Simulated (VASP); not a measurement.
# Hf4B3 (Pm-3m) in VASP: single point with PBE

Aim: the single point of Hf4B3 with PBE.

All numbers are computed with VASP 6.6.1; they aren't measurements. Logs are shortened: lines on timing, memory, paths and dates and some standing lists are left out, and cuts for length are marked.

### 1 The cell of the first run

Symmetry: Pm-3m, No. 221, cubic system. Conventional cell: a = 4.796 Å, b = 4.796 Å, c = 4.796 Å, α = 90.00°, β = 90.00°, γ = 90.00°. Hf (site symmetry m-3m) has 6 B at 2.40 Å within 3.2 Å. Within 3.2 Å of Hf (site symmetry 4/mmm) lie 4 B at 2.40 Å. Within 3.2 Å of B (site symmetry 4/mmm) lie 6 Hf at 2.40 Å.

### 2 Single point, PBE (atoms taken out)

File INCAR:

```
SYSTEM = Hf4B3
PREC     = Accurate       ! precision mode
ENCUT    = 500            ! plane-wave cutoff, eV
EDIFF    = 1E-6           ! SCF threshold, eV
ISMEAR   = 0              ! smearing method
SIGMA    = 0.2            ! smearing width, eV
LREAL    = .False.        ! projectors in reciprocal space
LASPH    = .True.         ! aspherical terms in the spheres
NELM     = 120            ! most SCF steps
ALGO     = Normal         ! electronic algorithm
ISIF     = 2              ! what is computed and relaxed
LWAVE    = .False.        ! write WAVECAR
LCHARG   = .False.        ! write CHGCAR
GGA      = PE             ! functional
NBANDS   = 34             ! bands
GGA_COMPAT= .False.
```

File KPOINTS:

```
Automatic mesh
0
Gamma
  4 4 4
  0 0 0
```

File POSCAR:

```
Hf4B3
1.0
    4.7961590451      0.0000000000      0.0000000000
    0.0000000000      4.7961590451      0.0000000000
    0.0000000000      0.0000000000      4.7961590451
Hf B
4 3
Direct
    0.0000000000      0.0000000000      0.0000000000
    0.5000000000      0.0000000000      0.5000000000
    0.5000000000      0.5000000000      0.0000000000
    0.0000000000      0.5000000000      0.5000000000
    0.5000000000      0.0000000000      0.0000000000
    0.0000000000      0.5000000000      0.0000000000
    0.0000000000      0.0000000000      0.5000000000
```

Potentials or basis: VASP PAW PBE potentials, release 64 (Hf_pv, B).

On the command line:

```bash
$ cat potpaw_PBE.64/Hf_pv/POTCAR potpaw_PBE.64/B/POTCAR > POTCAR
$ mpirun -np 1 vasp_std > vasp.out
```

OUTCAR:

```text
SYSTEM = Hf4B3
   PREC = Accurate
   ENCUT = 500
   EDIFF = 1E-6
   ISMEAR = 0
   LREAL = .False.
   LASPH = .True.
   NELM = 120
   ISIF = 2
   GGA = PE

 ion  position               nearest neighbor table
   1  0.000  0.000  0.000-   5 2.40   6 2.40   7 2.40   7 2.40   6 2.40   5 2.40   2 3.39   4 3.39
                             2 3.39   3 3.39   4 3.39   3 3.39   4 3.39   2 3.39   3 3.39   4 3.39
   2  0.500  0.000  0.500-   5 2.40   7 2.40   5 2.40   7 2.40   3 3.39   1 3.39   3 3.39   4 3.39
                             3 3.39   4 3.39   3 3.39   1 3.39   4 3.39   1 3.39   1 3.39   4 3.39
   3  0.500  0.500  0.000-   5 2.40   6 2.40   5 2.40   6 2.40   2 3.39   2 3.39   4 3.39   1 3.39
                             2 3.39   4 3.39   2 3.39   1 3.39   4 3.39   1 3.39   4 3.39   1 3.39
   4  0.000  0.500  0.500-   6 2.40   7 2.40   6 2.40   7 2.40   2 3.39   1 3.39   3 3.39   3 3.39
                             1 3.39   2 3.39   1 3.39   1 3.39   2 3.39   3 3.39   3 3.39   2 3.39
   5  0.500  0.000  0.000-   1 2.40   2 2.40   3 2.40   2 2.40   3 2.40   1 2.40
   6  0.000  0.500  0.000-   1 2.40   3 2.40   4 2.40   4 2.40   1 2.40   3 2.40
   7  0.000  0.000  0.500-   1 2.40   2 2.40   4 2.40   1 2.40   4 2.40   2 2.40

  LATTYP: Found a simple cubic cell.
 ALAT       =     4.7961590451

  Lattice vectors:

 A1 = (   4.7961590451,   0.0000000000,   0.0000000000)
 A2 = (   0.0000000000,   4.7961590451,   0.0000000000)
 A3 = (   0.0000000000,   0.0000000000,   4.7961590451)

Analysis of symmetry for initial positions (statically):
=====================================================================
 Subroutine PRICEL returns:
 Original cell was already a primitive cell.

 Routine SETGRP: Setting up the symmetry group for a
 simple cubic supercell.

 Subroutine GETGRP returns: Found 48 space group operations
 (whereof 48 operations were pure point group operations)
 out of a pool of 48 trial point group operations.

The static configuration has the point symmetry O_h .

Analysis of symmetry for dynamics (positions and initial velocities):
=====================================================================
 Subroutine PRICEL returns:
 Original cell was already a primitive cell.

 Routine SETGRP: Setting up the symmetry group for a
 simple cubic supercell.

 Subroutine GETGRP returns: Found 48 space group operations
 (whereof 48 operations were pure point group operations)
 out of a pool of 48 trial point group operations.

[... 99 lines left out ...]
   IBRION =     -1    ionic relax: 0-MD 1-quasi-New 2-CG
   NFREE  =      0    steps in history (QN), initial steepest desc. (CG)
   ISIF   =      2    stress and relaxation
   ISYM   =      2    0-nonsym 1-usesym 2-fastsym
   POTIM  = 0.5000    time-step for ionic-motion
   TEBEG  =    0.0;   TEEND  =   0.0 temperature during run
   PSTRESS=    0.0 pullay stress
   NELECT =      49.0000    total number of electrons
   NUPDOWN=      -1.0000    fix difference up-down
   EMIN   =  10.00;   EMAX   =-10.00  energy-range for DOS
   EFERMI =   0.00;   METHOD = LEGACY
   ISMEAR =     0;   SIGMA  =   0.20  broadening in eV -4-tet -1-fermi 0-gaus
   EFERMI_NEDOS =   21; number of points for ismear=-14 and -15
   IALGO  =     38    algorithm
   IMIX   =      4    mixing-type and parameters
     AMIX     =   0.40;   BMIX     =  1.00
     AMIX_MAG =   1.60;   BMIX_MAG =  1.00
  volume/ion in A,a.u.               =      15.76       106.36
  Fermi-wavevector in a.u.,A,eV,Ry     =   1.249050  2.360363 21.226814  1.560127
  Thomas-Fermi vector in A             =   2.383109
   LORBIT       =      0    0 simple, 1 ext, 2 COOP (PROOUT), +10 PAW based schemes
   GGA     = PE    functional components
   LHFCALC =     F    Hartree Fock is set to
   AEXX    =    0.0000 exact exchange contribution
   IVDW    =     0    specifies the selected vdW correction
   LEPSILON=     F    determine dielectric tensor
   LRPA    =     F    only Hartree local field effects (RPA)
 non-spin polarized calculation
 Gauss-broadening in eV      SIGMA  =   0.20
  energy-cutoff  :      500.00
  volume of cell :      110.33
 maximum number of plane-waves:      2826
 NGX is ok and might be reduce to    36

 number of electron      48.9999990 magnetization

 Free energy of the ion-electron system (eV)
  ---------------------------------------------------
  ext. energy  EPLUGINS =         0.00000000
  ---------------------------------------------------
  free energy    TOTEN  =       -62.46546406 eV

  energy without entropy =      -62.33991210  energy(sigma->0) =      -62.40268808

 E-fermi :   4.3340     XC(G=0): -11.4088

 val. band max:        4.2941035984   @ k =   0.2500   0.2500   0.0000
 cond. band min:       4.3449087389   @ k =   0.5000   0.2500   0.0000
 fundamental gap:      0.0508051405
 Fermi energy:         4.3339581608

 k-point     1 :       0.0000    0.0000    0.0000
  band No.  band energies     occupation
      1     -25.8719      2.00000
      2     -25.8719      2.00000
      3     -25.8719      2.00000
      4     -25.5046      2.00000
      5     -25.5046      2.00000
      6     -25.5046      2.00000
[... 359 lines left out ...]
     33       9.6230      0.00000
     34      10.0415      0.00000

------------------------ aborting loop because EDIFF is reached ----------------------------------------

  FORCE on cell =-STRESS in cart. coord.  units (eV):
  Direction    XX          YY          ZZ          XY          YZ          ZX
  --------------------------------------------------------------------------------------
  -------------------------------------------------------------------------------------
  Total       -0.2171444     -0.2171444     -0.2171444      0.0000000      0.0000000     -0.0000000
  in kB       -3.1533957     -3.1533957     -3.1533957      0.0000000      0.0000000     -0.0000000
  external PRESSURE =      -3.1533957 kB  Pullay stress =       0.0000000 kB

 VOLUME and BASIS-vectors are now :
 -----------------------------------------------------------------------------
  energy-cutoff  :      500.00
  volume of cell :      110.33
      direct lattice vectors                 reciprocal lattice vectors
     4.796159045  0.000000000  0.000000000     0.208500175  0.000000000  0.000000000
     0.000000000  4.796159045  0.000000000     0.000000000  0.208500175  0.000000000
     0.000000000  0.000000000  4.796159045     0.000000000  0.000000000  0.208500175

 POSITION                                       TOTAL-FORCE (eV/Angst)
 -----------------------------------------------------------------------------------
      0.00000      0.00000      0.00000         0.000000      0.000000      0.000000
      2.39808      0.00000      2.39808         0.000000      0.000000      0.000000
      2.39808      2.39808      0.00000         0.000000      0.000000      0.000000
      0.00000      2.39808      2.39808         0.000000      0.000000      0.000000
      2.39808      0.00000      0.00000         0.000000      0.000000      0.000000
      0.00000      2.39808      0.00000         0.000000      0.000000      0.000000
      0.00000      0.00000      2.39808         0.000000      0.000000      0.000000
 -----------------------------------------------------------------------------------
    total drift:                                0.000000      0.000000      0.000000

  FREE ENERGIE OF THE ION-ELECTRON SYSTEM (eV)
  ---------------------------------------------------
  free  energy   TOTEN  =       -62.4654640643 eV

  energy  without entropy=      -62.3399121009  energy(sigma->0) =      -62.40268808
```

OSZICAR:

```text
N       E                     dE             d eps       ncg     rms          rms(c)
DAV:   1     0.179550226169E+03    0.17955E+03   -0.24941E+04   680   0.131E+03
DAV:   2    -0.610718301570E+02   -0.24062E+03   -0.22613E+03   820   0.324E+02
DAV:   3    -0.727594056530E+02   -0.11688E+02   -0.11315E+02   854   0.493E+01
DAV:   4    -0.729798957440E+02   -0.22049E+00   -0.21901E+00   840   0.735E+00
DAV:   5    -0.729838843790E+02   -0.39886E-02   -0.39846E-02   846   0.877E-01    0.104E+02
DAV:   6    -0.628042905754E+02    0.10180E+02   -0.43267E+01   832   0.235E+01    0.665E+01
DAV:   7    -0.627977780317E+02    0.65125E-02   -0.72615E+00   866   0.921E+00    0.342E+01
DAV:   8    -0.624965410980E+02    0.30124E+00   -0.14816E+00   908   0.658E+00    0.387E+00
DAV:   9    -0.624702895483E+02    0.26252E-01   -0.20723E-01   840   0.200E+00    0.194E+00
DAV:  10    -0.624663363410E+02    0.39532E-02   -0.13834E-02   852   0.541E-01    0.754E-01
DAV:  11    -0.624655058890E+02    0.83045E-03   -0.36051E-03   824   0.297E-01    0.177E-01
DAV:  12    -0.624654790818E+02    0.26807E-04   -0.43759E-04   844   0.820E-02    0.850E-02
DAV:  13    -0.624654659354E+02    0.13146E-04   -0.83082E-05   804   0.349E-02    0.520E-02
DAV:  14    -0.624654641558E+02    0.17796E-05   -0.10383E-05   814   0.139E-02    0.185E-02
DAV:  15    -0.624654640643E+02    0.91517E-07   -0.53220E-07   492   0.354E-03
   1 F= -.62465464E+02 E0= -.62402688E+02  d E =-.125552E+00
```

stdout:

```text
POSCAR found type information on POSCAR HfB
 POSCAR found :  2 types and       7 ions
 scaLAPACK will be used
 LDA part: xc-table for (Slater+PW92), standard interpolation
 POSCAR, INCAR and KPOINTS ok, starting setup
 FFT: planning ... GRIDC
 FFT: planning ... GRID_SOFT
 FFT: planning ... GRID
 WAVECAR not read
 entering main loop
```

Wall time 41 s (1 thread of Intel Xeon 8481C, shared host); peak memory 0.21 GiB.

What came out:

| Property | Result |
| --- | --- |
| Free energy | -62.4655 eV |
| Pressure | -0.3 GPa |
| Band gap on the k mesh | zero (an odd number of electrons rules out a gap without spin polarisation) |

Caveat: the cell differs from its parent crystal (atoms taken out); spin-orbit coupling is left out, which moves the levels of the heavy elements; an odd number of electrons without spin polarisation forces a metal; a magnetic or distorted state may lie lower.

The gap in the log of VASP goes by the Fermi energy; the results here count the filled bands.